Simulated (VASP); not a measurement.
# Si4Ni3Pt (P4mm) in VASP: vibrations by perturbation theory with PBE

Aim: the vibrations by perturbation theory of Si4Ni3Pt with PBE.

Program: VASP 6.6.1. These are calculated values, not measurements. Logs are shortened: lines on timing, memory, paths and dates and some standing lists are left out, and cuts for length are marked.

**1. The cell of the first run**

Symmetry: P4mm, No. 99, tetragonal system. Conventional cell: a = 4.579 Å, b = 4.579 Å, c = 4.818 Å, α = 90.00°, β = 90.00°, γ = 90.00°. Within 3.1 Å of Si (site symmetry 2mm) lie 4 Ni at 2.33 to 2.49 Å and 2 Pt at 2.47 Å and 4 Si at 2.72 to 2.75 Å. Within 3.1 Å of Si (site symmetry 4mm) lie 6 Ni at 2.38 to 2.45 Å and 4 Si at 2.72 Å. Si (site symmetry 4mm) has 2 Pt at 2.38 to 2.44 Å and 4 Ni at 2.43 Å and 4 Si at 2.75 Å within 3.1 Å. Ni (site symmetry 2mm) has 6 Si at 2.33 to 2.49 Å and 2 Pt at 2.78 Å and 2 Ni at 2.78 Å within 3.1 Å. Ni (site symmetry 4mm) has 6 Si at 2.38 to 2.46 Å and 4 Ni at 2.78 Å within 3.1 Å. Within 3.1 Å of Pt (site symmetry 4mm) lie 6 Si at 2.38 to 2.47 Å and 4 Ni at 2.78 Å.

**2. Vibrations by perturbation theory, PBE**

INCAR reads:

```
SYSTEM = Si4Ni3Pt
  ALGO = Normal
  EDIFF = 1E-8
  ENCUT = 520
  GGA = PE
  IBRION = 8
  ISIF = 2
  ISMEAR = -1
  KPAR = 4
  LASPH = .TRUE.
  LCHARG = .FALSE.
  LREAL = .FALSE.
  LWAVE = .FALSE.
  NELM = 80
  NSW = 1
  PREC = Accurate
  SIGMA = 0.15
```

KPOINTS reads:

```
k-points
0
G
  8 8 8
  0 0 0
```

POSCAR reads:

```
Si4Ni3Pt
1.0
    4.5791683359      0.0000000000      0.0000000000
    0.0000000000      4.5791683359      0.0000000000
    0.0000000000      0.0000000000      4.8178074372
Si Ni Pt
4 3 1
Direct
    0.0000000000      0.5000000000      0.8489307772
    0.5000000000      0.0000000000      0.8489307772
    0.0000000000      0.0000000000      0.1535187711
    0.5000000000      0.5000000000      0.1653553197
    0.0000000000      0.5000000000      0.3320952427
    0.5000000000      0.0000000000      0.3320952427
    0.0000000000      0.0000000000      0.6598704675
    0.5000000000      0.5000000000      0.6592034019
```

Potentials or basis: VASP PAW PBE potentials, release 64 (Si, Ni, Pt).

Run with:

```sh
$ cat potpaw_PBE.64/Si/POTCAR potpaw_PBE.64/Ni/POTCAR potpaw_PBE.64/Pt/POTCAR > POTCAR
$ mpirun -np 4 vasp_std > vasp.out
```

OUTCAR:

```text
SYSTEM = Si4Ni3Pt
   EDIFF = 1E-8
   ENCUT = 520
   GGA = PE
   IBRION = 8
   ISIF = 2
   ISMEAR = -1
   LASPH = .TRUE.
   LREAL = .FALSE.
   NELM = 80
   NSW = 1
   PREC = Accurate

 ion  position               nearest neighbor table
   1  0.000  0.500  0.849-   5 2.33   7 2.46   7 2.46   8 2.47   8 2.47   5 2.49   3 2.72   3 2.72
                             4 2.75   4 2.75
   2  0.500  0.000  0.849-   6 2.33   7 2.46   7 2.46   8 2.47   8 2.47   6 2.49   3 2.72   3 2.72
                             4 2.75   4 2.75
   3  0.000  0.000  0.154-   7 2.38   7 2.44   6 2.45   5 2.45   5 2.45   6 2.45   1 2.72   2 2.72
                             2 2.72   1 2.72
   4  0.500  0.500  0.165-   8 2.38   6 2.43   5 2.43   6 2.43   5 2.43   8 2.44   2 2.75   1 2.75
                             1 2.75   2 2.75
   5  0.000  0.500  0.332-   1 2.33   4 2.43   4 2.43   3 2.45   3 2.45   1 2.49   8 2.78   8 2.78
                             7 2.78   7 2.78
   6  0.500  0.000  0.332-   2 2.33   4 2.43   4 2.43   3 2.45   3 2.45   2 2.49   8 2.78   8 2.78
                             7 2.78   7 2.78
   7  0.000  0.000  0.660-   3 2.38   3 2.44   1 2.46   2 2.46   1 2.46   2 2.46   6 2.78   5 2.78
                             5 2.78   6 2.78   8 3.24   8 3.24   8 3.24   8 3.24
   8  0.500  0.500  0.659-   4 2.38   4 2.44   2 2.47   1 2.47   2 2.47   1 2.47   5 2.78   6 2.78
                             6 2.78   5 2.78   7 3.24   7 3.24   7 3.24   7 3.24

[... 1154 lines left out ...]
  4Y     0.000000   -0.358262    0.000000    0.000000    1.971709    0.000000    0.000000    0.706534    0.000000    0.000000   -4.566090    0.000000    0.000000   -0.185771    0.000000    0.000000    2.918182    0.000000    0.000000    0.424206    0.000000    0.000000   -0.910509    0.000000
  4Z     0.000000    0.000000    1.490944    0.000000    0.000000    1.490944    0.000000    0.000000   -0.248899    0.000000   -0.000000  -17.082666    0.000000    0.000000    1.434324    0.000000    0.000000    1.434324    0.000000    0.000000    0.311802    0.000000   -0.000000   11.169226
  5X     0.528038    0.000000    0.000000    0.465769    0.000000    0.000000   -0.122988    0.000000    0.000000    2.923522    0.000000    0.000000   -7.211614    0.000000    0.000000   -0.031597    0.000000    0.000000   -0.016785    0.000000    0.000000    3.465655    0.000000    0.000000
  5Y     0.000000    0.014056    0.000000    0.000000    0.495850    0.000000    0.000000    3.009343    0.000000    0.000000   -0.182872    0.000000    0.000000   -4.606439    0.000000    0.000000   -0.027572    0.000000    0.000000    1.510818    0.000000    0.000000   -0.213185    0.000000
  5Z     0.000000    0.000000    4.805250    0.000000    0.000000    0.338896    0.000000    0.000000    1.284049    0.000000    0.000000    1.432498    0.000000    0.000000   -9.930683    0.000000    0.000000   -0.170264    0.000000    0.000000    0.788869    0.000000    0.000000    1.451385
  6X     0.495850    0.000000    0.000000    0.014056    0.000000    0.000000    3.009343    0.000000    0.000000   -0.182872    0.000000    0.000000   -0.027572    0.000000    0.000000   -4.606439    0.000000    0.000000    1.510818    0.000000    0.000000   -0.213185    0.000000    0.000000
  6Y     0.000000    0.465769    0.000000    0.000000    0.528038    0.000000    0.000000   -0.122988    0.000000    0.000000    2.923522    0.000000    0.000000   -0.031597    0.000000    0.000000   -7.211614    0.000000    0.000000   -0.016785    0.000000    0.000000    3.465655    0.000000
  6Z     0.000000    0.000000    0.338896    0.000000    0.000000    4.805250    0.000000    0.000000    1.284049    0.000000    0.000000    1.432498    0.000000    0.000000   -0.170264    0.000000    0.000000   -9.930683    0.000000    0.000000    0.788869    0.000000    0.000000    1.451385
  7X    -0.388140    0.000000    0.000000    2.502298    0.000000    0.000000    0.079842    0.000000    0.000000    0.423003    0.000000    0.000000   -0.023421    0.000000    0.000000    1.505532    0.000000    0.000000   -4.252827    0.000000    0.000000    0.153713    0.000000    0.000000
  7Y     0.000000    2.502298    0.000000    0.000000   -0.388140    0.000000    0.000000    0.079842    0.000000    0.000000    0.423003    0.000000    0.000000    1.505532    0.000000    0.000000   -0.023421    0.000000    0.000000   -4.252827    0.000000    0.000000    0.153713    0.000000
  7Z     0.000000   -0.000000    1.207579   -0.000000    0.000000    1.207579    0.000000    0.000000    4.441417    0.000000    0.000000    0.312760    0.000000    0.000000    0.792080    0.000000    0.000000    0.792080    0.000000   -0.000000   -8.551903    0.000000    0.000000   -0.201591
  8X     7.049505    0.000000    0.000000   -0.987937    0.000000    0.000000    0.919101    0.000000    0.000000   -0.906520    0.000000    0.000000    3.456754    0.000000    0.000000   -0.215404    0.000000    0.000000    0.157258    0.000000    0.000000   -9.472757    0.000000    0.000000
  8Y     0.000000   -0.987937    0.000000    0.000000    7.049505    0.000000    0.000000    0.919101    0.000000    0.000000   -0.906520    0.000000    0.000000   -0.215404    0.000000    0.000000    3.456754    0.000000    0.000000    0.157258    0.000000    0.000000   -9.472757    0.000000
  8Z    -0.000000    0.000000    1.873124    0.000000    0.000000    1.873124    0.000000    0.000000    0.523575    0.000000    0.000000   11.160117    0.000000    0.000000    1.451724    0.000000    0.000000    1.451724    0.000000    0.000000   -0.206037   -0.000000    0.000000  -18.127352

 Eigenvectors and eigenvalues of the dynamical matrix
 ----------------------------------------------------

   1 f  =   12.765928 THz    80.210691 2PiTHz  425.825523 cm-1    52.795612 meV
             X         Y         Z           dx          dy          dz
      0.000000  2.289584  4.089985     0.000000   -0.000000   -0.162966
      2.289584  0.000000  4.089985    -0.000000    0.000000   -0.162966
      0.000000  0.000000  0.739624     0.000000    0.000000    0.089504
      2.289584  2.289584  0.796650    -0.000000   -0.000000    0.939877
      0.000000  2.289584  1.599971     0.000000   -0.000000   -0.024346
      2.289584  0.000000  1.599971    -0.000000    0.000000   -0.024346
      0.000000  0.000000  3.179129     0.000000    0.000000   -0.013685
      2.289584  2.289584  3.175915    -0.000000   -0.000000   -0.232663
[... 243 lines left out ...]
  24 f/i=    0.008838 THz     0.055530 2PiTHz    0.294799 cm-1     0.036550 meV
             X         Y         Z           dx          dy          dz
      0.000000  2.289584  4.089985     0.009502    0.241947    0.000000
      2.289584  0.000000  4.089985     0.009554    0.240641    0.000000
      0.000000  0.000000  0.739624     0.009521    0.241114    0.000000
      2.289584  2.289584  0.796650     0.009500    0.240594    0.000000
      0.000000  2.289584  1.599971     0.013705    0.347973    0.000000
      2.289584  0.000000  1.599971     0.013740    0.347077    0.000000
      0.000000  0.000000  3.179129     0.013831    0.350273    0.000000
      2.289584  2.289584  3.175915     0.025028    0.633828    0.000000

--------------------------------------------------------------------------------------------------------

 ELASTIC MODULI CONTR FROM IONIC RELAXATION (kBar)
 Direction    XX          YY          ZZ          XY          YZ          ZX
 --------------------------------------------------------------------------------
 XX         -98.6581    -14.8324    -36.2898      0.0000      0.0000     -0.0000
 YY         -14.8324    -98.6581    -36.2898      0.0000     -0.0000      0.0000
 ZZ         -36.2898    -36.2898   -523.2564      0.0000      0.0000      0.0000
 XY           0.0000      0.0000      0.0000      0.0000      0.0000      0.0000
 YZ           0.0000     -0.0000      0.0000      0.0000   -109.5930     -0.0000
 ZX          -0.0000      0.0000      0.0000      0.0000     -0.0000    -69.9900
 --------------------------------------------------------------------------------
```

stdout:

```text
POSCAR found type information on POSCAR SiNiPt
 POSCAR found :  3 types and       8 ions
 scaLAPACK will be used
 LDA part: xc-table for (Slater+PW92), standard interpolation
 POSCAR, INCAR and KPOINTS ok, starting setup
 FFT: planning ... GRIDC
 FFT: planning ... GRID_SOFT
 FFT: planning ... GRID
 WAVECAR not read
 entering main loop
[... 31 lines left out ...]
 force on displaced ion       5 direction 3 :   0.000   0.000  -9.931
 Linear response progress:
 first order change of Fermi-energy   0.27110E-04
 force on displaced ion       7 direction 1 :  -4.253   0.000   0.000
 Linear response progress:
 first order change of Fermi-energy  -0.70972E-01
 force on displaced ion       7 direction 3 :   0.000  -0.000  -8.552
 Linear response progress:
 first order change of Fermi-energy  -0.23987E-04
 force on displaced ion       8 direction 1 :  -9.473   0.000  -0.000
 Linear response progress:
 first order change of Fermi-energy   0.12461E+00
 force on displaced ion       8 direction 3 :   0.000  -0.000 -18.127
 Linear response finished
```

Run time: 1.8 h. Hardware: 4 MPI ranks of AMD EPYC 7R43 (Zen 3), shared host; peak memory 1.1 GiB.

What came out:

| Property | Result |
| --- | --- |
| Highest phonon frequency at Γ | 426 cm⁻¹ |

Phonon frequencies in cm⁻¹ (negative: imaginary):
```tsv
q point	frequencies
(0.000, 0.000, 0.000)	0 0 0 57 57 138 138 144 148 148 178 206 206 212 233 233 270 270 328 333 344 344 354 426
```

Caveat: spin-orbit coupling is left out, which moves the levels of the heavy elements.
